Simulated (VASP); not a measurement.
# TiO2: single point with PBEsol+U

The system is TiO2.

```
Ti O
1.0
     4.80906    0.00000   -0.00464
     0.00000    4.88099    0.00000
    -0.86702    0.00000    4.93457
Ti O
4 8
Direct
  0.27727 0.05085 0.21020
  0.72273 0.55085 0.28980
  0.72273 0.94915 0.78980
  0.27727 0.44915 0.71020
  0.06672 0.17027 0.84671
  0.93328 0.67027 0.65329
  0.93328 0.82973 0.15329
  0.06672 0.32973 0.34671
  0.44529 0.75826 0.47270
  0.55471 0.25826 0.02730
  0.55471 0.24174 0.52730
  0.44529 0.74174 0.97270
```

* Program: VASP 6.6.1
* Task: single point
* Functional: PBEsol
* Potentials or basis: VASP PAW PBE potentials, release 64 (Ti_sv, O)
* Cutoff: 520 eV
* k mesh: 6 × 6 × 6
* Occupations: fermi-dirac, width 0.05 eV
* Spin: no spin polarisation
* Hubbard terms: Ti d U = 3.0 eV
* Dipole correction: no
* Further INCAR settings: ALGO = Normal; EDIFF = 1e-06; NBANDS = 60

- Pressure: 4.5 GPa
- Largest force: 0.230 eV/Å
- Band gap on the k mesh: 2.51 eV (least direct gap 2.60 eV)

Forces in eV/Å, atoms in the order of the input:
```
Ti   0.166 -0.155 -0.035
Ti  -0.166 -0.155  0.035
Ti  -0.166  0.155  0.035
Ti   0.166  0.155 -0.035
O   -0.087 -0.030 -0.048
O    0.087 -0.030  0.048
O    0.087  0.030  0.048
O   -0.087  0.030 -0.048
O   -0.161 -0.017  0.060
O    0.161 -0.017 -0.060
O    0.161  0.017 -0.060
O   -0.161  0.017  0.060
```

Stress tensor (GPa, compression positive):
```
4.70 0.00 0.29
0.00 4.46 0.00
0.29 0.00 4.24
```

Levels at points of the mesh, in eV from the valence-band top:
```tsv
k point	band 44	band 45	band 46	band 47	band 48	band 49	band 50	band 51	band 52	band 53
(0.00, 0.00, 0.00)	-1.13	-0.65	-0.59	-0.09	0.00	2.71	2.81	3.24	3.26	3.46
(0.50, 0.00, 0.00)	-0.97	-0.83	-0.74	-0.55	-0.11	2.51	3.15	3.17	3.27	3.65
(0.00, 0.50, 0.00)	-1.33	-0.96	-0.96	-0.45	-0.45	3.14	3.14	3.39	3.39	3.50
(0.50, 0.50, 0.00)	-1.72	-1.00	-1.00	-0.79	-0.79	3.00	3.00	3.20	3.20	3.44
(0.00, 0.00, 0.50)	-1.24	-1.14	-1.14	-0.48	-0.48	2.98	2.98	3.03	3.03	3.74
(0.50, 0.00, 0.50)	-1.45	-1.13	-1.13	-0.65	-0.65	2.63	2.63	3.48	3.48	3.61
(0.00, 0.50, 0.50)	-1.21	-1.17	-1.17	-0.84	-0.84	2.93	2.93	3.03	3.03	3.65
(0.50, 0.50, 0.50)	-1.44	-1.27	-1.27	-0.99	-0.99	2.81	2.81	3.16	3.16	3.49
```

Eigenvalues of the final occupation matrices:
```
    site  spin  trace               eigenvalues
site 1 d     1   0.84  0.09 0.12 0.17 0.23 0.24
site 1 d     2   0.84  0.09 0.12 0.17 0.23 0.24
site 2 d     1   0.84  0.09 0.12 0.17 0.23 0.24
site 2 d     2   0.84  0.09 0.12 0.17 0.23 0.24
site 3 d     1   0.84  0.09 0.12 0.17 0.23 0.24
site 3 d     2   0.84  0.09 0.12 0.17 0.23 0.24
site 4 d     1   0.84  0.09 0.12 0.17 0.23 0.24
site 4 d     2   0.84  0.09 0.12 0.17 0.23 0.24
```

Run time: 4.3 min on 4 MPI ranks on Oxide Virtual Turin-like Processor, on a shared host, peak memory 0.46 GiB a rank.

Caveat: the cell stands under pressure; the PAW data sets were made with another functional, which shifts forces and pressure a little. A k mesh can miss the band edges.
